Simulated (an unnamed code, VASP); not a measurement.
# Two plane-wave programs on GaN

POSCAR

```
GaN
1.0
   -3.1799996605      0.0000000000      0.0000000000
   -1.5899998302     -2.7539604900      0.0000000000
   -0.9539998981      0.0000000000     10.3320000000
Ga N
4 4
Direct
    0.0614583333      0.3333333333      0.9062500000
    0.2114583333      0.3333333333      0.4062500000
    0.6197916667      0.6666666667      0.1562500000
    0.4697916667      0.6666666667      0.6562500000
    0.3052083333      0.3333333333      0.0937500000
    0.1552083333      0.3333333333      0.5937500000
    0.5635416667      0.6666666667      0.3437500000
    0.4135416667      0.6666666667      0.8437500000
```

File INCAR.step1:

```
  ALGO = Normal
  EDIFF = 1E-4
  ENCUT = 520
  GGA = PE
  ISMEAR = 0
  LASPH = T
  LCHARG = F
  LREAL = F
  LWAVE = T
  NBANDS = 46
  NELM = 80
  PREC = Accurate
  SIGMA = 0.05
```

INCAR.step2

```
  ALGO = Normal
  EDIFF = 1E-6
  ENCUT = 520
  ISIF = 2
  ISMEAR = 0
  ISTART = 1
  LASPH = T
  LCHARG = T
  LELF = T
  LMIXTAU = T
  LREAL = F
  LVHAR = T
  LWAVE = F
  METAGGA = R2SCAN
  NBANDS = 46
  NELM = 80
  PREC = Accurate
  SIGMA = 0.05
```

The input KPOINTS:

```
k-points
0
Gamma
  10 10 3
```

Input for the unnamed code:

```yaml
crystal:
  lattice:
    - [-3.1799996605, 0.0, 0.0]
    - [-1.5899998302, -2.75396049, 0.0]
    - [-0.9539998981, 0.0, 10.332]
  atoms:
    - { symbol: Ga, position: [0.0614583333, 0.3333333333, 0.90625] }
    - { symbol: Ga, position: [0.2114583333, 0.3333333333, 0.40625] }
    - { symbol: Ga, position: [0.6197916667, 0.6666666667, 0.15625] }
    - { symbol: Ga, position: [0.4697916667, 0.6666666667, 0.65625] }
    - { symbol: "N", position: [0.3052083333, 0.3333333333, 0.09375] }
    - { symbol: "N", position: [0.1552083333, 0.3333333333, 0.59375] }
    - { symbol: "N", position: [0.5635416667, 0.6666666667, 0.34375] }
    - { symbol: "N", position: [0.4135416667, 0.6666666667, 0.84375] }
basis:
  ecutwfc: 500
kpoints:
  mp_grid: { grid: [10, 10, 3] }
hamiltonian:
  xc: r2scan
scf:
  occupations: { method: gaussian, width: 0.05 }
output:
  forces: true
  stress: true
  eigenvalues: true
```

Alike in both runs: task single point; functional r2SCAN; k mesh 10 × 10 × 3; occupations gaussian, width 0.05 eV; no spin polarisation.

|  | VASP | unnamed code |
| --- | --- | --- |
| version | VASP 6.6.1 | unnamed code |
| potentials or method | VASP PAW PBE potentials, release 64 (Ga_d, N), cutoff 520 eV | scalar-relativistic, plane waves, PAW |
| valence electrons in the cell | 72 | 72 |

```tsv
	VASP	unnamed code	unnamed code less VASP
gap on the k mesh at the Fermi level (eV)	1.82	1.82	+0.007
least direct gap on the mesh (eV)	1.82	1.82	+0.007
pressure (GPa)	1.0	-0.1	-1.09
traceless stress, the component that is largest in VASP (GPa)	6.23	6.26	+0.026
rms of the force components (eV/Å)	0.420	0.419	-0.0010
```

VASP's potentials were made for PBE, not for r2SCAN. Atom by atom the forces differ by 0.014 eV/Å (rms over components).

How long it took:

|  | unnamed code | VASP |
| --- | --- | --- |
| wall time | 77 s | not given |
| run on | 2 threads | 1 core |
| processor | virtual AMD Turin (Zen 5) | Intel Xeon Platinum 8259CL (Skylake/Cascade Lake) |
| launch command | `dft run input.yaml --threads 2 --pin off --max-ram 5120MiB --backend cpu --events-out ev --progress --plain --runs-dir out` | `mpirun -np 1 vasp_std > vasp.out` |

Each time is that of a single run on a shared host, so it is rough. A time includes anything else that the run computed. The unnamed code was a development build.
